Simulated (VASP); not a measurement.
# Cs (Im-3m) in VASP: single point with LDA

Aim: the single point of Cs with LDA.

All numbers are computed with VASP 6.6.1; they aren't measurements. Logs are shortened: lines on timing, memory, paths and dates and some standing lists are left out, and cuts for length are marked.

## Step 1: The cell of the first run

It takes space group Im-3m (No. 229, cubic). The conventional cell has a = 5.768 Å, b = 5.768 Å, c = 5.768 Å, α = 90.00°, β = 90.00°, γ = 90.00°.

## Step 2: Single point, LDA

INCAR reads:

```
SYSTEM = Cs
PREC = Accurate
ENCUT = 500
EDIFF = 1E-6
ISMEAR = -1
SIGMA = 0.1
LREAL = .False.
LASPH = .True.
NELM = 120
ALGO = Normal
ISIF = 2
LWAVE = .False.
LCHARG = .True.
LELF = .True.
LVHAR = .True.
NBANDS = 10
GGA_COMPAT = .False.
```

KPOINTS reads:

```
Automatic mesh
0
Gamma
  13 13 13
  0 0 0
```

POSCAR reads:

```
Cs
1.0
   -2.8838841463      2.8838841463      2.8838841463
    2.8838841463     -2.8838841463      2.8838841463
    2.8838841463      2.8838841463     -2.8838841463
Cs
1
Direct
    0.0000000000      0.0000000000      0.0000000000
```

Potentials or basis: VASP PAW LDA potentials, release 64 (Cs_sv).

On the command line:

```bash
$ cat potpaw_LDA.64/Cs_sv/POTCAR > POTCAR
$ mpirun -np 1 vasp_std > vasp.out
```

OUTCAR:

```text
SYSTEM = Cs
   PREC = Accurate
   ENCUT = 500
   EDIFF = 1E-6
   ISMEAR = -1
   LREAL = .False.
   LASPH = .True.
   NELM = 120
   ISIF = 2

 ion  position               nearest neighbor table
   1  0.000  0.000  0.000-

  LATTYP: Found a body centered cubic cell.
 ALAT       =     5.7677682926

  Lattice vectors:

 A1 = (  -2.8838841463,   2.8838841463,   2.8838841463)
 A2 = (   2.8838841463,  -2.8838841463,   2.8838841463)
 A3 = (   2.8838841463,   2.8838841463,  -2.8838841463)

Analysis of symmetry for initial positions (statically):
=====================================================================
 Subroutine PRICEL returns:
 Original cell was already a primitive cell.

 Routine SETGRP: Setting up the symmetry group for a
 body centered cubic supercell.

 Subroutine GETGRP returns: Found 48 space group operations
 (whereof 48 operations were pure point group operations)
 out of a pool of 48 trial point group operations.

The static configuration has the point symmetry O_h .

Analysis of symmetry for dynamics (positions and initial velocities):
=====================================================================
 Subroutine PRICEL returns:
 Original cell was already a primitive cell.

 Routine SETGRP: Setting up the symmetry group for a
 body centered cubic supercell.

 Subroutine GETGRP returns: Found 48 space group operations
 (whereof 48 operations were pure point group operations)
 out of a pool of 48 trial point group operations.

The dynamic configuration has the point symmetry O_h .

 Subroutine INISYM returns: Found 48 space group operations
 (whereof 48 operations are pure point group operations),
 and found     1 'primitive' translations

----------------------------------------------------------------------------------------

                                     Primitive cell

  volume of cell :      95.9386

  direct lattice vectors                    reciprocal lattice vectors
    -2.883884146  2.883884146  2.883884146     0.000000000  0.173377284  0.173377284
     2.883884146 -2.883884146  2.883884146     0.173377284  0.000000000  0.173377284
     2.883884146  2.883884146 -2.883884146     0.173377284  0.173377284  0.000000000

  length of vectors
     4.995033865  4.995033865  4.995033865     0.245192506  0.245192506  0.245192506

  position of ions in fractional coordinates (direct lattice)
     0.000000000  0.000000000  0.000000000

  ion indices of the primitive-cell ions
   primitive index   ion index
                 1           1

----------------------------------------------------------------------------------------

 KPOINTS: Automatic mesh

Automatic generation of k-mesh.
 Grid dimensions read from file:
 generate k-points for:   13   13   13

 Generating k-lattice:

  Cartesian coordinates                     Fractional coordinates (reciprocal lattice)
     0.000000000  0.013336714  0.013336714     0.076923077  0.000000000  0.000000000
     0.013336714  0.000000000  0.013336714     0.000000000  0.076923077  0.000000000
     0.013336714  0.013336714  0.000000000     0.000000000  0.000000000  0.076923077

  Length of vectors
     0.018860962  0.018860962  0.018860962

  Shift w.r.t. Gamma in fractional coordinates (k-lattice)
     0.000000000  0.000000000  0.000000000

 Subroutine IBZKPT returns following result:
 ===========================================

 Found     84 irreducible k-points:

 Following reciprocal coordinates:
            Coordinates               Weight
  0.000000  0.000000  0.000000      1.000000
  0.076923  0.000000  0.000000     12.000000
  0.153846  0.000000  0.000000     12.000000
  0.230769  0.000000  0.000000     12.000000
  0.307692  0.000000  0.000000     12.000000
  0.384615  0.000000  0.000000     12.000000
[... 16 lines left out ...]
  0.153846  0.076923  0.076923     24.000000
  0.230769  0.076923  0.076923     24.000000
 [... further k-points ...]
   k-points           NKPTS =     84   k-points in BZ     NKDIM =     84   number of bands    NBANDS=     10
   number of dos      NEDOS =    301   number of ions     NIONS =      1
   total plane-waves  NPLWV =  46656
   dimension x,y,z NGX =    36 NGY =   36 NGZ =   36
   dimension x,y,z NGXF=    72 NGYF=   72 NGZF=   72
   ions per type =               1
   NGX,Y,Z   is equivalent  to a cutoff of  11.98, 11.98, 11.98 a.u.
   NGXF,Y,Z  is equivalent  to a cutoff of  23.96, 23.96, 23.96 a.u.
 SYSTEM =  Cs
   PREC   = accura    normal or accurate (medium, high low for compatibility)
   ISTART =      0    job   : 0-new  1-cont  2-samecut
   ICHARG =      2    charge: 1-file 2-atom 10-const
   ISPIN  =      1    spin polarized calculation?
   LNONCOLLINEAR =      F non collinear calculations
   LSORBIT =      F    spin-orbit coupling
   LASPH  =      T    aspherical Exc in radial PAW
   ENCUT  =  500.0 eV  36.75 Ry    6.06 a.u.   9.11  9.11  9.11*2*pi/ulx,y,z
   NELM   =    120;   NELMIN=  2; NELMDL= -5     # of ELM steps
   EDIFF  = 0.1E-05   stopping-criterion for ELM
   LREAL  =      F    real-space projection
   EDIFFG = 0.1E-04   stopping-criterion for IOM
   NSW    =      0    number of steps for IOM
   IBRION =     -1    ionic relax: 0-MD 1-quasi-New 2-CG
   NFREE  =      0    steps in history (QN), initial steepest desc. (CG)
   ISIF   =      2    stress and relaxation
   ISYM   =      2    0-nonsym 1-usesym 2-fastsym
   POTIM  = 0.5000    time-step for ionic-motion
   TEBEG  =    0.0;   TEEND  =   0.0 temperature during run
   PSTRESS=    0.0 pullay stress
   NELECT =       9.0000    total number of electrons
   NUPDOWN=      -1.0000    fix difference up-down
   EMIN   =  10.00;   EMAX   =-10.00  energy-range for DOS
   EFERMI =   0.00;   METHOD = LEGACY
   ISMEAR =    -1;   SIGMA  =   0.10  broadening in eV -4-tet -1-fermi 0-gaus
   EFERMI_NEDOS =   21; number of points for ismear=-14 and -15
   IALGO  =     38    algorithm
   IMIX   =      4    mixing-type and parameters
     AMIX     =   0.40;   BMIX     =  1.00
     AMIX_MAG =   1.60;   BMIX_MAG =  1.00
  volume/ion in A,a.u.               =      95.94       647.43
  Fermi-wavevector in a.u.,A,eV,Ry     =   0.743860  1.405692  7.528480  0.553328
  Thomas-Fermi vector in A             =   1.839075
   LORBIT       =      0    0 simple, 1 ext, 2 COOP (PROOUT), +10 PAW based schemes
   GGA     = CA    functional components
   LHFCALC =     F    Hartree Fock is set to
   AEXX    =    0.0000 exact exchange contribution
   IVDW    =     0    specifies the selected vdW correction
   LEPSILON=     F    determine dielectric tensor
   LRPA    =     F    only Hartree local field effects (RPA)
 non-spin polarized calculation
  energy-cutoff  :      500.00
  volume of cell :       95.94
 maximum number of plane-waves:      2491
   NGX = 19   NGY = 19   NGZ = 19

 number of electron       9.0000001 magnetization

 Free energy of the ion-electron system (eV)
  ---------------------------------------------------
  ext. energy  EPLUGINS =         0.00000000
  ---------------------------------------------------
  free energy    TOTEN  =        -1.01428163 eV

  energy without entropy =       -0.97393420  energy(sigma->0) =       -0.99410791

 E-fermi :   0.7654     XC(G=0):  -6.0291

 val. band max:        0.7639050234   @ k =   0.4615   0.0769   0.0000
 cond. band min:       0.7890821888   @ k =  -0.3077   0.4615   0.0769
 fundamental gap:      0.0251771654
 Fermi energy:         0.7654170033

 k-point     1 :       0.0000    0.0000    0.0000
  band No.  band energies     occupation
      1     -22.9535      2.00000
      2      -9.6483      2.00000
      3      -9.6483      2.00000
      4      -9.6483      2.00000
      5      -1.0970      2.00000
      6       3.2997      0.00000
      7       3.2997      0.00000
      8       3.2997      0.00000
      9       4.3437      0.00000
     10       4.3437      0.00000

 k-point     2 :       0.0769    0.0000    0.0000
  band No.  band energies     occupation
      1     -22.9525      2.00000
      2      -9.6640      2.00000
      3      -9.6532      2.00000
      4      -9.6484      2.00000
      5      -1.0166      2.00000
      6       3.2172      0.00000
      7       3.2406      0.00000
      8       3.3808      0.00000
      9       4.2023      0.00000
     10       4.3288      0.00000

 k-point     3 :       0.1538    0.0000    0.0000
  band No.  band energies     occupation
      1     -22.9500      2.00000
      2      -9.7068      2.00000
      3      -9.6665      2.00000
      4      -9.6486      2.00000
      5      -0.7849      2.00000
      6       3.0000      0.00000
      7       3.0176      0.00000
      8       3.6217      0.00000
      9       4.0733      0.00000
     10       4.3090      0.00000

 k-point     4 :       0.2308    0.0000    0.0000
  band No.  band energies     occupation
      1     -22.9464      2.00000
      2      -9.7657      2.00000
      3      -9.6853      2.00000
      4      -9.6489      2.00000
      5      -0.4304      1.99999
      6       2.6284      0.00000
      7       2.7851      0.00000
      8       4.0148      0.00000
      9       4.1305      0.00000
     10       4.3305      0.00000

 k-point     5 :       0.3077    0.0000    0.0000
  band No.  band energies     occupation
      1     -22.9426      2.00000
      2      -9.8263      2.00000
      3      -9.7049      2.00000
      4      -9.6492      2.00000
      5      -0.0050      1.99910
      6       2.2863      0.00000
      7       2.5784      0.00000
      8       4.2490      0.00000
      9       4.4258      0.00000
     10       4.5471      0.00000

 k-point     6 :       0.3846    0.0000    0.0000
  band No.  band energies     occupation
      1     -22.9394      2.00000
      2      -9.8752      2.00000
      3      -9.7211      2.00000
      4      -9.6495      2.00000
      5       0.4035      1.94780
      6       2.0542      0.00001
      7       2.4287      0.00000
      8       4.2872      0.00000
      9       4.6030      0.00000
     10       5.1953      0.00000
[... 183 lines left out ...]
 k-point    21 :       0.3077    0.3077    0.0000
  band No.  band energies     occupation
      1     -22.9356      2.00000
      2      -9.8444      2.00000
      3      -9.8047      2.00000
      4      -9.6802      2.00000
      5       1.4272      0.00267
      6       1.7857      0.00007
      7       1.9074      0.00002
      8       4.4376      0.00000
      9       4.4399      0.00000
     10       4.8528      0.00000

 k-point    22 :       0.0769    0.0769    0.0769
  band No.  band energies     occupation
      1     -22.9485      2.00000
      2      -9.7361      2.00000
      3      -9.6593      2.00000
      4      -9.6593      2.00000
      5      -0.6371      2.00000
      6       2.8373      0.00000
      7       2.8373      0.00000
      8       3.8484      0.00000
      9       4.2308      0.00000
     10       4.2308      0.00000

 k-point    23 :       0.1538    0.0769    0.0769
  band No.  band energies     occupation
      1     -22.9453      2.00000
      2      -9.7853      2.00000
      3      -9.6791      2.00000
      4      -9.6607      2.00000
      5      -0.2909      1.99995
      6       2.5242      0.00000
      7       2.6058      0.00000
      8       4.2229      0.00000
      9       4.2658      0.00000
     10       4.3928      0.00000

 k-point    24 :       0.2308    0.0769    0.0769
  band No.  band energies     occupation
      1     -22.9419      2.00000
      2      -9.8323      2.00000
      3      -9.7041      2.00000
      4      -9.6621      2.00000
      5       0.1338      1.99639
      6       2.2264      0.00000
      7       2.4213      0.00000
      8       4.3373      0.00000
      9       4.5368      0.00000
     10       4.7237      0.00000

 [... further k-points ...]

------------------------ aborting loop because EDIFF is reached ----------------------------------------

  FORCE on cell =-STRESS in cart. coord.  units (eV):
  Direction    XX          YY          ZZ          XY          YZ          ZX
  --------------------------------------------------------------------------------------
  -------------------------------------------------------------------------------------
  Total       -0.0118291     -0.0118291     -0.0118291      0.0000000      0.0000000      0.0000000
  in kB       -0.1975458     -0.1975458     -0.1975458      0.0000000      0.0000000      0.0000000
  external PRESSURE =      -0.1975458 kB  Pullay stress =       0.0000000 kB

 VOLUME and BASIS-vectors are now :
 -----------------------------------------------------------------------------
  energy-cutoff  :      500.00
  volume of cell :       95.94
      direct lattice vectors                 reciprocal lattice vectors
    -2.883884146  2.883884146  2.883884146     0.000000000  0.173377284  0.173377284
     2.883884146 -2.883884146  2.883884146     0.173377284  0.000000000  0.173377284
     2.883884146  2.883884146 -2.883884146     0.173377284  0.173377284  0.000000000

 POSITION                                       TOTAL-FORCE (eV/Angst)
 -----------------------------------------------------------------------------------
      0.00000      0.00000      0.00000         0.000000     -0.000000      0.000000
 -----------------------------------------------------------------------------------
    total drift:                               -0.000000      0.000000      0.000000

  FREE ENERGIE OF THE ION-ELECTRON SYSTEM (eV)
  ---------------------------------------------------
  free  energy   TOTEN  =        -1.0142816273 eV

  energy  without entropy=       -0.9739341951  energy(sigma->0) =       -0.99410791
```

It took 36 s on 1 thread of Intel Xeon (Emerald Rapids), shared host; peak memory 0.21 GiB.

What came out:

```
Free energy            : -1.0143 eV
Pressure               : 0.0 GPa
Band gap on the k mesh : zero (an odd number of electrons rules out a gap without spin polarisation)
```

Levels at points of the mesh, in eV from the Fermi level:
```tsv
k point	band 1	band 2	band 3	band 4	band 5	band 6	band 7	band 8	band 9	band 10
(0.00, 0.00, 0.00)	-23.72	-10.41	-10.41	-10.41	-1.86	2.53	2.53	2.53	3.58	3.58
```

Caveat: spin-orbit coupling is left out, which moves the levels of the heavy elements.

The gap in the log of VASP goes by the Fermi energy; the results here count the filled bands.